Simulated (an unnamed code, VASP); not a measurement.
**Mo in VASP and in the unnamed code**

```xyz
4
Lattice="-1.5557 1.5557 -1.5557 -1.5557 -1.5557 1.5557 0.0000 6.5056 6.5056" Properties=species:S:1:pos:R:3 pbc="T T T"
Mo    0.0000    5.4449    5.4449
Mo   -1.5557    0.7778    0.7778
Mo    0.0000    2.3335    2.3335
Mo   -1.5557    3.8892    3.8892
```

Alike in both runs: task single point; functional LDA; k mesh 17 × 17 × 5; occupations gaussian, width 0.15 eV; no spin polarisation.

```csv
,VASP,unnamed code
version,VASP 6.6.1,unnamed code
potentials or method,"VASP PAW LDA potentials, release 64 (Mo_sv)","scalar-relativistic, plane waves, PAW"
plane-wave cutoff (eV),500,420
valence electrons in the cell,56,56
```

```tsv
	VASP	unnamed code	unnamed code less VASP
gap on the k mesh at the Fermi level (eV)	none	none	-
pressure (GPa)	-7.5	-8.6	-1.04
traceless stress, the component that is largest in VASP (GPa)	-3.10	-3.08	+0.020
rms of the force components (eV/Å)	0.609	0.598	-0.0111
```

The unnamed code warns that its potentials were made for another functional, while VASP's fit it. LDA's correlation is that of Perdew and Zunger in VASP and of Perdew and Wang (1992) in the unnamed code. Atom by atom the forces differ by 0.011 eV/Å (rms over components). A gap of «none» marks a metal or a gap that the smearing closes.

Run times:

|  | VASP | unnamed code |
| --- | --- | --- |
| wall time | not given | 31 s |
| run on | 1 core | 2 threads |
| processor | virtual AMD Turin | Arm Neoverse N1 |
| launch command | `mpirun -np 1 vasp_std > vasp.out` | `dft run input.yaml --threads 2 --pin off --max-ram 4096MiB --backend cpu --events-out ev --progress --plain --runs-dir out` |

Each time is that of a single run on a host shared with other jobs, which can slow it. A time includes anything else that the run computed. The unnamed code was a development build.
